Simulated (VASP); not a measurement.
# MgS (F-43m) in VASP: a series of runs, part 2 of 2

VASP 6.6.1.

## Step 5: Single point, PBEsol-based global hybrid with 25 % exact exchange

This run uses another cell than the first one, of 22.74 Å³/atom.

Input file POSCAR:

```
MgS
1.0
    0.0000000000      2.8331200468      2.8331200468
    2.8331200468      0.0000000000      2.8331200468
    2.8331200468      2.8331200468      0.0000000000
S Mg
1 1
Direct
    0.2500000000      0.2500000000      0.2500000000
    0.0000000000      0.0000000000      0.0000000000
```

Input file INCAR.step1:

```
SYSTEM = MgS
  PREC = Accurate
  ENCUT = 520
  EDIFF = 1E-5
  ISMEAR = -1
  SIGMA = 0.05
  LREAL = .False.
  LASPH = .True.
  NELM = 100
  ALGO = Normal
  ISIF = 2
  LWAVE = .True.
  LCHARG = .False.
  NBANDS = 11
  GGA = PE
```

Input file INCAR.step2:

```
SYSTEM = MgS
  PREC = Accurate
  ENCUT = 520
  EDIFF = 1E-7
  ISMEAR = -1
  SIGMA = 0.05
  LREAL = .False.
  LASPH = .True.
  NELM = 100
  ALGO = Normal
  ISIF = 2
  LWAVE = .False.
  LCHARG = .False.
  GGA = PS
  LHFCALC = .True.
  AEXX = 0.25
  PRECFOCK = Normal
  NBANDS = 11
  ISTART = 1
```

Input file KPOINTS:

```
Automatic mesh
0
Gamma
  4 4 4
  0 0 0
```

Potentials or basis: VASP PAW PBE potentials, release 64 (S, Mg).

The run is started by

```bash
$ cat potpaw_PBE.64/S/POTCAR potpaw_PBE.64/Mg/POTCAR > POTCAR
$ cp INCAR.step1 INCAR
$ mpirun -np 1 vasp_std > vasp.out
$ cp INCAR.step2 INCAR
$ mpirun -np 1 vasp_std > vasp.out
```

OUTCAR:

```text
SYSTEM = MgS
   PREC = Accurate
   ENCUT = 520
   EDIFF = 1E-7
   ISMEAR = -1
   LREAL = .False.
   LASPH = .True.
   NELM = 100
   ISIF = 2
   GGA = PS
   LHFCALC = .True.
   AEXX = 0.25
   PRECFOCK = Normal
   ISTART = 1

 ion  position               nearest neighbor table
   1  0.250  0.250  0.250-   2 2.45   2 2.45   2 2.45   2 2.45
   2  0.000  0.000  0.000-   1 2.45   1 2.45   1 2.45   1 2.45

  LATTYP: Found a face centered cubic cell.
 ALAT       =     5.6662400936

  Lattice vectors:

 A1 = (   0.0000000000,   2.8331200468,   2.8331200468)
 A2 = (   2.8331200468,   0.0000000000,   2.8331200468)
 A3 = (   2.8331200468,   2.8331200468,   0.0000000000)

Analysis of symmetry for initial positions (statically):
=====================================================================
 Subroutine PRICEL returns:
 Original cell was already a primitive cell.

 Routine SETGRP: Setting up the symmetry group for a
 face centered cubic supercell.

 Subroutine GETGRP returns: Found 24 space group operations
 (whereof 24 operations were pure point group operations)
 out of a pool of 48 trial point group operations.

The static configuration has the point symmetry T_d .

Analysis of symmetry for dynamics (positions and initial velocities):
=====================================================================
 Subroutine PRICEL returns:
 Original cell was already a primitive cell.

 Routine SETGRP: Setting up the symmetry group for a
 face centered cubic supercell.

 Subroutine GETGRP returns: Found 24 space group operations
 (whereof 24 operations were pure point group operations)
 out of a pool of 48 trial point group operations.

The dynamic configuration has the point symmetry T_d .

 Subroutine INISYM returns: Found 24 space group operations
 (whereof 24 operations are pure point group operations),
 and found     1 'primitive' translations

----------------------------------------------------------------------------------------

                                     Primitive cell

[... 108 lines left out ...]
   ENCUTFOCK=  -1.0 apply spherical cutoff to Coloumb kernel
   IVDW    =     0    specifies the selected vdW correction
   LEPSILON=     F    determine dielectric tensor
   LRPA    =     F    only Hartree local field effects (RPA)
 non-spin polarized calculation
  energy-cutoff  :      520.00
  volume of cell :       45.48
 maximum number of plane-waves:      1243
 NGX is ok and might be reduce to    30

 number of electron       8.0000001 magnetization

 Free energy of the ion-electron system (eV)
  ---------------------------------------------------
  ext. energy  EPLUGINS =         0.00000000
  ---------------------------------------------------
  free energy    TOTEN  =       -10.73141616 eV

  energy without entropy =      -10.73141616  energy(sigma->0) =      -10.73141616

 E-fermi :   0.9970     XC(G=0):  -6.7789

 val. band max:       -0.1300653464   @ k =   0.0000   0.0000   0.0000
 cond. band min:       4.9674954998   @ k =   0.0000   0.0000   0.0000
 fundamental gap:      5.0975608461
 Fermi energy:         0.9969915748

 k-point     1 :       0.0000    0.0000    0.0000
  band No.  band energies     occupation
      1     -12.5845      2.00000
      2      -0.1301      2.00000
      3      -0.1301      2.00000
      4      -0.1301      2.00000
      5       4.9675      0.00000
      6       9.7577      0.00000
      7       9.7577      0.00000
      8       9.7577      0.00000
      9      12.8107      0.00000
     10      12.8107      0.00000
     11      15.5025      0.00000
[... 85 lines left out ...]
 k-point     8 :      -0.2500    0.5000    0.2500
  band No.  band energies     occupation
      1     -11.5686      2.00000
      2      -2.6499      2.00000
      3      -2.1644      2.00000
      4      -1.5843      2.00000
      5       7.0708      0.00000
      6       9.8495      0.00000
      7       9.8934      0.00000
      8      10.3257      0.00000
      9      14.6725      0.00000
     10      15.7419      0.00000
     11      16.1285      0.00000

------------------------ aborting loop because EDIFF is reached ----------------------------------------

  FORCE on cell =-STRESS in cart. coord.  units (eV):
  Direction    XX          YY          ZZ          XY          YZ          ZX
  --------------------------------------------------------------------------------------
  -------------------------------------------------------------------------------------
  Total       -0.3603939     -0.3603939     -0.3603939      0.0000000      0.0000000      0.0000000
  in kB      -12.6958864    -12.6958864    -12.6958864      0.0000000      0.0000000      0.0000000
  external PRESSURE =     -12.6958864 kB  Pullay stress =       0.0000000 kB

 VOLUME and BASIS-vectors are now :
 -----------------------------------------------------------------------------
  energy-cutoff  :      520.00
  volume of cell :       45.48
      direct lattice vectors                 reciprocal lattice vectors
     0.000000000  2.833120047  2.833120047    -0.176483874  0.176483874  0.176483874
     2.833120047  0.000000000  2.833120047     0.176483874 -0.176483874  0.176483874
     2.833120047  2.833120047  0.000000000     0.176483874  0.176483874 -0.176483874

 POSITION                                       TOTAL-FORCE (eV/Angst)
 -----------------------------------------------------------------------------------
      1.41656      1.41656      1.41656         0.000000      0.000000      0.000000
      0.00000      0.00000      0.00000        -0.000000     -0.000000      0.000000
 -----------------------------------------------------------------------------------
    total drift:                               -0.000000      0.000000      0.000000

  FREE ENERGIE OF THE ION-ELECTRON SYSTEM (eV)
  ---------------------------------------------------
  free  energy   TOTEN  =       -10.7314161624 eV

  energy  without entropy=      -10.7314161624  energy(sigma->0) =      -10.73141616
```

OUTCAR.step1:

```text
SYSTEM = MgS
   PREC = Accurate
   ENCUT = 520
   EDIFF = 1E-5
   ISMEAR = -1
   LREAL = .False.
[... 315 lines left out ...]
      1.41656      1.41656      1.41656         0.000000      0.000000      0.000000
      0.00000      0.00000      0.00000        -0.000000     -0.000000     -0.000000
 -----------------------------------------------------------------------------------
    total drift:                                0.000000      0.000000      0.000000

  FREE ENERGIE OF THE ION-ELECTRON SYSTEM (eV)
  ---------------------------------------------------
  free  energy   TOTEN  =        -8.4568605865 eV

  energy  without entropy=       -8.4568605865  energy(sigma->0) =       -8.45686059
```

Run time: 77 s. Hardware: 1 thread of Intel Xeon Platinum 8559C (Emerald Rapids), shared host; peak memory 0.16 GiB.

Results:

```
Free energy            : -10.7314 eV
Pressure               : -1.3 GPa
Band gap on the k mesh : 5.10 eV
```

Levels at points of the mesh, in eV from the valence-band top:
```tsv
k point	band 1	band 2	band 3	band 4	band 5	band 6	band 7	band 8	band 9
(0.00, 0.00, 0.00)	-12.45	0.00	0.00	0.00	5.10	9.89	9.89	9.89	12.94
(0.50, 0.00, 0.00)	-11.69	-3.47	-0.36	-0.36	6.87	9.51	9.51	10.44	14.84
(0.50, 0.50, 0.00)	-11.45	-3.11	-1.15	-1.15	5.45	7.42	13.28	14.40	14.40
```

Caveat: the k points lie up to 0.48 Å⁻¹ apart; the PAW data sets were made with another functional, which shifts forces and pressure a little. A k mesh can miss the band edges.

## Step 6: Summary

```tsv
level	cell	screening parameter	gap on the mesh (eV)	pressure (GPa)
PBEsol-based screened hybrid with 25 % exact exchange	a = 3.984 Å, angles 60.0°, 2 atoms	0.207 1/Å	4.46	-0.1
PBE0	a = 4.007 Å, angles 60.0°, 2 atoms	-	5.23	-0.3
PBE0	a = 4.005 Å, angles 60.0°, 2 atoms	-	5.24	-0.3
PBEsol-based global hybrid with 25 % exact exchange	a = 4.007 Å, angles 60.0°, 2 atoms	-	5.10	-1.3
```

Alike in all rows: task single point; potentials or basis VASP PAW PBE potentials, release 64 (S, Mg); no spin polarisation; k mesh 4 × 4 × 4; cutoff (eV) 520; smearing fermi-dirac 0.05 eV.

Caveats: all runs use coarse meshes; the PAW data sets were made with another functional, which shifts forces and pressure a little.

Total energies depend on the potentials used, so only differences within one code and one set of settings carry meaning.
